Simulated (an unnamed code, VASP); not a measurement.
Cu3O2: VASP beside the unnamed code

INCAR

```
PREC = Accurate
ENCUT = 820
EDIFF = 1E-6
ISMEAR = -1
SIGMA = 0.05
LREAL = False
LASPH = True
NELM = 120
ALGO = Normal
ISIF = 2
LWAVE = False
LCHARG = True
GGA = PS
LELF = True
LVHAR = True
NBANDS = 42
GGA_COMPAT = False
```

File KPOINTS:

```
regular mesh
0
Gamma
  8 8 8
```

File POSCAR:

```
Cu3O2
1.0
   -2.0229820000      2.0229820000      3.6001446600
    2.0229820000     -2.0229820000      3.6001446600
    2.0229820000      2.0229820000     -3.6001446600
Cu O
3 2
Direct
    0.0000000000      0.0000000000      0.0000000000
    0.7500000000      0.2500000000      0.5000000000
    0.2500000000      0.7500000000      0.5000000000
    0.5000000000      0.0000000000      0.5000000000
    0.0000000000      0.5000000000      0.5000000000
```

File input.yaml:

```yaml
crystal:
  lattice:
    - [-2.022982, 2.022982, 3.60014466]
    - [2.022982, -2.022982, 3.60014466]
    - [2.022982, 2.022982, -3.60014466]
  atoms:
    - { symbol: Cu, position: [0.0, 0.0, 0.0] }
    - { symbol: Cu, position: [0.75, 0.25, 0.5] }
    - { symbol: Cu, position: [0.25, 0.75, 0.5] }
    - { symbol: O, position: [0.5, 0.0, 0.5] }
    - { symbol: O, position: [0.0, 0.5, 0.5] }
hamiltonian:
  xc: pbesol
  pseudopotentials: { kind: paw }
kpoints:
  mp_grid: { grid: [8, 8, 8] }
  band_path:
    path:
      - [[0.0, 0.0, 0.0], [0.5, -0.5, 0.0], [0.5, -0.5, 0.1578752814], [0.3289376407, -0.3289376407, 0.3289376407], [0.0, 0.0, 0.0], [0.5, 0.5, -0.5], [0.6710623593, 0.3289376407, -0.3289376407], [0.5, 0.0, 0.0], [0.75, -0.25, -0.25], [0.8421247186, 0.1578752814, -0.5], [0.5, 0.5, -0.5]]
      - [[0.5, -0.5, 0.0], [0.75, -0.25, -0.25]]
    npoints: 14
scf:
  occupations: { method: fermi_dirac, width: 0.05 }
  n_extra_bands: 12
output:
  forces: true
  stress: true
  eigenvalues: true
  fatbands: false
  write_density: true
  write_potential: true
  elf: true
  volumetric_format: npy
```

Alike in both runs: functional PBEsol; k mesh 8 × 8 × 8; occupations fermi-dirac, width 0.05 eV; no spin polarisation.

```csv
,VASP,unnamed code
version,VASP 6.6.1,unnamed code
potentials or method,"VASP PAW PBE potentials, release 64 (Cu_sv_GW, O)",unnamed-code PAW
plane-wave cutoff (eV),820,420
valence electrons in the cell,69,69
task,single point,band structure
```

|  | VASP | unnamed code | unnamed code less VASP |
| --- | --- | --- | --- |
| gap on the k mesh at the Fermi level (eV) | none | none | - |
| pressure (GPa) | -2.5 | -1.7 | +0.83 |
| traceless stress, the component that is largest in VASP (GPa) | 3.24 | 3.10 | -0.148 |

VASP's potentials were made for PBE, not for PBEsol. A gap of «none» marks a metal or a gap that the smearing closes. The functional is the same, so the differences come from potentials, cutoffs and numerics.

Run times:

- unnamed code: 6.8 s of wall time on 2 threads of an Intel Xeon Platinum 8488C (Sapphire Rapids), started by `dft run input.yaml --threads 2 --pin off --max-ram 5632MiB --backend cpu --events-out ev --progress --plain --runs-dir out`.

Each time is that of a single run on a host shared with other jobs, which can slow it. A time includes anything else that the run computed. The unnamed code was a development build. These times show the scale of the cost.
